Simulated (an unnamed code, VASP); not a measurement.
One calculation of Si2Mo, two programs

```
CELL_PARAMETERS angstrom
-1.55813 1.55813 4.19475
1.55813 -1.55813 4.19475
1.55813 1.55813 -4.19475
ATOMIC_POSITIONS crystal
Si 0.33510 0.33510 0.00000
Si 0.66490 0.66490 0.00000
Mo 0.00000 0.00000 0.00000
```

Alike in both runs: task single point; functional PBE; k mesh 22 × 22 × 22; occupations gaussian, width 0.15 eV; no spin polarisation.

|  | VASP | unnamed code |
| --- | --- | --- |
| version | VASP 6.6.1 | unnamed code |
| potentials or method | VASP PAW PBE potentials, release 64 (Si, Mo_sv) | scalar-relativistic, plane waves, PAW |
| plane-wave cutoff (eV) | 520 | 420 |
| valence electrons in the cell | 22 | 22 |

VASP gave:

```
gap on the k mesh at the Fermi level (eV)                     : none
pressure (GPa)                                                : 0.4
traceless stress, the component that is largest in VASP (GPa) : -20.02
rms of the force components (eV/Å)                            : 0.060
```

Q: Which values does the unnamed code return?

A: gap on the k mesh at the Fermi level (eV): none; pressure (GPa): 0.2; traceless stress, the component that is largest in VASP (GPa): -20.01; rms of the force components (eV/Å): 0.065.

Atom by atom the forces differ by 0.005 eV/Å (rms over components). A gap of «none» marks a metal or a gap that the smearing closes. With one functional, cell and mesh, what is left measures potentials, basis and numerics.

Cost of the runs:

|  | VASP | unnamed code |
| --- | --- | --- |
| wall time | not given | 21 s |
| run on | 1 core | 1 thread |
| processor | virtual AMD Turin | Arm Neoverse V2 |
| launch command | `mpirun -np 1 vasp_std > vasp.out` | `dft run input.yaml --threads 1 --pin off --max-ram 2560MiB --backend cpu --events-out ev --progress --plain --runs-dir out` |

Each run was timed once on a shared host, so it is rough. A time includes anything else that the run computed. The unnamed code was a development build. These times show the scale of the cost.
